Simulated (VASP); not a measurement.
Wanted: the native input for a VASP 6.6.1 run.

| Quantity | Value |
| --- | --- |
| Task | single point |
| Functional | PBE |
| Potentials or basis | VASP PAW PBE potentials, release 64 (Cd, Te) |
| Cutoff | 500 eV |
| k mesh | 8 × 8 × 8 |
| Occupations | gaussian, width 0.02 eV |
| Spin | no spin polarisation |
| Dipole correction | no |
| Further INCAR settings | ALGO = Normal; EDIFF = 1e-06; NBANDS = 16 |

The structure of CdTe (pbe) lies in POSCAR:

```
CdTe
1.0
    0.0193881388      3.3232999889      3.2916090996
    3.3232999889      0.0193881388      3.2916090996
    3.3426881278      3.3426881278      0.0000000001
Cd Te
1 1
Direct
    0.0010619358      0.0010619358     -0.0010619358
    0.2489380642      0.2489380642      0.2510619358
```

This cell differs from its parent crystal: strained cell.

One way to write it, as run:

INCAR

```
SYSTEM = CdTe
PREC     = Accurate       ! precision mode
ENCUT    = 500            ! plane-wave cutoff, eV
EDIFF    = 1E-6           ! SCF threshold, eV
ISMEAR   = 0              ! smearing method
SIGMA    = 0.02           ! smearing width, eV
LREAL    = .False.        ! projectors in reciprocal space
LASPH    = .True.         ! aspherical terms in the spheres
NELM     = 120            ! most SCF steps
ALGO     = Normal         ! electronic algorithm
ISIF     = 2              ! what is computed and relaxed
LWAVE    = .False.        ! write WAVECAR
LCHARG   = .False.        ! write CHGCAR
GGA      = PE             ! functional
NBANDS   = 16             ! bands
GGA_COMPAT= .False.
```

KPOINTS

```
regular mesh
0
Gamma
  8 8 8
  0 0 0
```

Potentials or basis: VASP PAW PBE potentials, release 64 (Cd, Te).

Launch:

```console
$ cat potpaw_PBE.64/Cd/POTCAR potpaw_PBE.64/Te/POTCAR > POTCAR
$ mpirun -np 1 vasp_std > vasp.out
```

It gave:

```
Pressure               : 0.0 GPa
Band gap on the k mesh : 0.56 eV, direct
```

Caveat: the cell differs from its parent crystal (strained cell); spin-orbit coupling is left out, which moves the levels of the heavy elements.

It took 2.2 min on 1 thread of Intel Xeon 8259CL, on a shared host, peak memory 0.27 GiB.
